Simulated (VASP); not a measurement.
Here is a VASP 6.6.1 calculation.

File INCAR:

```
SYSTEM = Ga
  ALGO = Normal
  EDIFF = 1E-8
  ENCUT = 520
  GGA = PE
  ISIF = 2
  ISMEAR = -1
  LASPH = .True.
  LCHARG = .False.
  LEFG = .True.
  LREAL = .False.
  LWAVE = .False.
  NBANDS = 20
  NELM = 100
  PREC = Accurate
  SIGMA = 0.05
```

File KPOINTS:

```
k-points
0
Gamma
  12 12 12
  0 0 0
```

File POSCAR:

```
Ga
1.0
   -0.0587728561      2.9386428044      2.9386428044
    2.9386428044     -0.0587728561      2.9386428044
    2.8798699483      2.8798699483      0.0000000000
Ga
2
Direct
    0.0000000000      0.0000000000      0.0000000000
    0.2500000000      0.2500000000      0.2500000000
```

Potentials or basis: VASP PAW PBE potentials, release 64 (Ga_d).

Run with:

```bash
$ cat potpaw_PBE.64/Ga_d/POTCAR > POTCAR
$ mpirun -np 1 vasp_std > vasp.out
```

Problem. Estimate the band gap on the k mesh.

Solution. Zero (bands 13 and 14 overlap by 4.14 eV).

Problem. Estimate the largest force.

Solution. 0.301 eV/Å.

Stress tensor (GPa, compression positive):
```
0.12 1.34 0.00
1.34 0.12 0.00
0.00 0.00 0.34
```

Caveat: the cell differs from its parent crystal (xy shear strain of -4 %); without QUAD_EFG the Cq values of the log hold for a quadrupole moment of 1 mb, not for the nuclei.

Cost: the VASP run behind this (2 atoms in its input) took 2.1 min (wall time) on one MPI rank of Intel Xeon 6975P-C (Granite Rapids). The host was shared with other jobs, which can slow a run.
